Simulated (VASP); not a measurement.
A run of VASP 6.6.1 is set up as follows.

Contents of INCAR:

```
PREC = Accurate ; ENCUT = 520
EDIFF = 1E-6 ; ISMEAR = 0
SIGMA = 0.1 ; LREAL = F
LASPH = T ; NELM = 60
ALGO = Normal ; ISIF = 2
LWAVE = F ; LCHARG = F
GGA = PE ; NBANDS = 18
```

The input KPOINTS:

```
regular mesh
0
Gamma
  6 6 4
```

Contents of POSCAR:

```
Re
1.0
    4.4723138717      0.0000000000      0.0000000000
   -2.2361569359      3.8731374266      0.0000000000
    0.0000000000      0.0000000000      2.6263672251
Re
3
Direct
    0.3333322690      0.0000000000      0.3333333333
    0.0000000000      0.3333322690      0.6666666667
    0.6666677310      0.6666677310      0.0000000000
```

Potentials or basis: VASP PAW PBE potentials, release 64 (Re).

The run is started by

```sh
$ cat potpaw_PBE.64/Re/POTCAR > POTCAR
$ mpirun -np 1 vasp_std > vasp.out
```

Task: What does it give for the pressure?

Result: -0.6 GPa.

Task: What does it give for the band gap on the k mesh?

Result: Zero (an odd number of electrons rules out a gap without spin polarisation).

Stress tensor (GPa, compression positive):
```
-0.34  0.00  0.00
 0.00 -0.34  0.00
 0.00  0.00 -1.02
```

Caveat: the k points lie up to 0.60 Å⁻¹ apart, too coarse for converged energies and pressures of a metal; spin-orbit coupling is left out, which moves the levels of the heavy elements.

The PBE single point behind this (3 atoms in its input) took 10 s of wall time on one MPI rank of AMD EPYC 9R45 (Zen 5). The host was shared with other jobs.
